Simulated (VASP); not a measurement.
A run of VASP 6.6.1 is set up as follows.

The input INCAR:

```
PREC = Accurate ; ENCUT = 400
EDIFF = 1E-6 ; ISMEAR = 1
SIGMA = 0.1 ; LREAL = F
LASPH = T ; NELM = 120
ALGO = Normal ; ISIF = 2
LWAVE = F ; LCHARG = F
LDIPOL = T ; IDIPOL = 3
DIPOL = 0.5 0.5 0.735 ; GGA = PE
NBANDS = 14 ; GGA_COMPAT = F
NELMDL = -8
```

The input KPOINTS:

```
regular mesh
0
Gamma
  15 15 1
```

Contents of POSCAR:

```
Al
1.0
    1.4602435473      2.5292160153      0.0000000000
   -2.9204870946      0.0000000000      0.0000000000
    0.0000000000      0.0000000000     35.8328449125
Al
4
Direct
    0.0000000000      0.0000000000      0.6378655754
    0.6666666667      0.3333333333      0.7025231413
    0.3333333333      0.6666666667      0.7677249206
    0.0000000000      0.0000000000      0.8329453700
```

Potentials or basis: VASP PAW PBE potentials, release 64 (Al).

Launch:

```bash
$ cat potpaw_PBE.64/Al/POTCAR > POTCAR
$ mpirun -np 1 vasp_std > vasp.out
```

Q: Predict the largest force.

A: 0.131 eV/Å.

Q: What does it give for the band gap on the k mesh?

A: Zero (bands 6 and 7 overlap by 1.93 eV).

Forces on the atoms (eV/Å):
```
Al   0.000  0.000  0.030
Al   0.000  0.000  0.131
Al   0.000  0.000 -0.077
Al   0.000  0.000 -0.084
```

Run time: the PBE single point behind this (4 atoms in its input) took 3.5 min of wall time on one MPI rank of Intel Xeon 8481C. The host was shared, so the time is rough.
